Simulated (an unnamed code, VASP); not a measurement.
# CaZr2N3 in VASP and in the unnamed code

```
Ca Zr N
1.0
     2.45553    1.41770    3.99018
    -2.45553    1.41770    3.99018
     0.00000   -2.83540    3.99018
Ca Zr N
1 2 3
Direct
  0.00000 0.00000 0.00000
  0.61708 0.61708 0.61708
  0.38292 0.38292 0.38292
  0.50000 0.00000 0.00000
  0.00000 0.50000 0.00000
  0.00000 0.00000 0.50000
```

Change from the starting cell: species swapped into the Ce2AlFe3 type (R-3m, No. 166).

Alike in both runs: task relaxation of cell and atoms; functional PBE; k mesh 6 × 6 × 6; occupations gaussian, width 0.1 eV; no spin polarisation.

|  | VASP | unnamed code |
| --- | --- | --- |
| version | VASP 6.6.1 | unnamed code |
| potentials or method | VASP PAW PBE potentials, release 64 (Ca_sv, Zr_sv, N) | scalar-relativistic, plane waves, PAW |
| plane-wave cutoff (eV) | 600 | 420 |
| valence electrons in the cell | 49 | 49 |

VASP gave:

- gap on the k mesh at the Fermi level, each at its own relaxed structure (eV): none
- relaxed volume (Å³/atom): 17.96
- relaxed length of the cell vector where the two differ most in proportion (Å): 4.898

Problem. Estimate the unnamed code's values.

Solution. gap on the k mesh at the Fermi level, each at its own relaxed structure (eV): none; relaxed volume (Å³/atom): 18.11; relaxed length of the cell vector where the two differ most in proportion (Å): 4.908.

A gap of «none» marks a metal or a gap that the smearing closes.

Noted on VASP's run: the volume moved by over 15 %.

Time and hardware:

|  | VASP | unnamed code |
| --- | --- | --- |
| wall time | not given | 76 s |
| run on | 1 core | 1 thread |
| processor | Intel Xeon 6975P-C (Granite Rapids) | AMD EPYC 7R43 (Zen 3) |
| launch command | `mpirun -np 1 vasp_std > vasp.out` | `dft run input.yaml --threads 1 --pin off --max-ram 2560MiB --backend cpu --events-out ev --progress --plain --runs-dir out` |

Each time is that of a single run on a host shared with other jobs, which can slow it. The unnamed code's time covers its whole relaxation, of 15 steps. The unnamed code was a development build. These times show the scale of the cost.
